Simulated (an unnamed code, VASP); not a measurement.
# AlN in VASP and in the unnamed code

File INCAR:

```
SYSTEM = AlN
ALGO = Normal ; DIPOL = 0.5 0.5 0.409
EDIFF = 1E-6 ; ENCUT = 520
GGA = PE ; GGA_COMPAT = .FALSE.
IDIPOL = 3 ; ISIF = 2
ISMEAR = 0 ; IVDW = 12
LASPH = .TRUE. ; LCHARG = .FALSE.
LDIPOL = .TRUE. ; LREAL = .FALSE.
LWAVE = .FALSE. ; NBANDS = 16
NELM = 120 ; NELMDL = -8
PREC = Accurate ; SIGMA = 0.05
```

The input KPOINTS:

```
k-points
0
G
  9 9 1
  0 0 0
```

File POSCAR:

```
AlN
1.0
    3.1210849907      0.0000000000      0.0000000000
   -1.5605424954      2.7029388893      0.0000000000
    0.0000000000      0.0000000000     17.5000000000
Al N
2 2
Direct
    0.3333333333      0.6666666667      0.2571428571
    0.7777777778      0.2222222222      0.5600000000
    0.6666666667      0.3333333333      0.2571428571
    0.4444444444      0.5555555556      0.5600000000
```

Input for the unnamed code:

```yaml
crystal:
  lattice:
    - [3.1210849907, 0.0, 0.0]
    - [-1.5605424954, 2.7029388893, 0.0]
    - [0.0, 0.0, 17.5]
  atoms:
    - { symbol: Al, position: [0.3333333333, 0.6666666667, 0.2571428571] }
    - { symbol: "N", position: [0.6666666667, 0.3333333333, 0.2571428571] }
    - { symbol: Al, position: [0.7777777778, 0.2222222222, 0.56] }
    - { symbol: "N", position: [0.4444444444, 0.5555555556, 0.56] }
basis:
  ecutwfc: 420
kpoints:
  mp_grid: { grid: [9, 9, 1] }
hamiltonian:
  xc: pbe
  pseudopotentials: { kind: paw, paw: { folder: soft_1 } }
  dispersion: d3bj
scf:
  occupations: { method: gaussian, width: 0.05 }
output:
  forces: true
  eigenvalues: true
  write_density: true
  write_potential: true
  elf: true
  volumetric_format: npy
efield:
  axis: 3
  dipole_correction: true
  ramp_width: 0.04
```

Alike in both runs: task single point; functional PBE; dispersion D3(BJ); k mesh 9 × 9 × 1; occupations gaussian, width 0.05 eV; no spin polarisation.

|  | VASP | unnamed code |
| --- | --- | --- |
| version | VASP 6.6.1 | unnamed code |
| potentials or method | VASP PAW PBE potentials, release 64 (Al, N), cutoff 520 eV | scalar-relativistic, plane waves, PAW |
| valence electrons in the cell | 16 | 16 |

```csv
,VASP,unnamed code,unnamed code less VASP
gap on the k mesh at the Fermi level (eV),2.61,2.61,-0.001
least direct gap on the mesh (eV),3.33,3.33,-0.003
rms of the force components (eV/Å),0.014,0.014,+0.0001
```

The unnamed code's warnings: xc potential rough in thin density.

Cost of the runs:

- unnamed code: 6.7 s of wall time on 1 thread of an Intel Xeon Platinum 8259CL (Skylake/Cascade Lake), started by `dft run input.yaml --threads 1 --pin off --max-ram 3072MiB --backend cpu --events-out ev --progress --plain --runs-dir out`.

Each run was timed once on a host shared with other jobs, which can slow it. A time includes anything else that the run computed. The unnamed code was a development build.
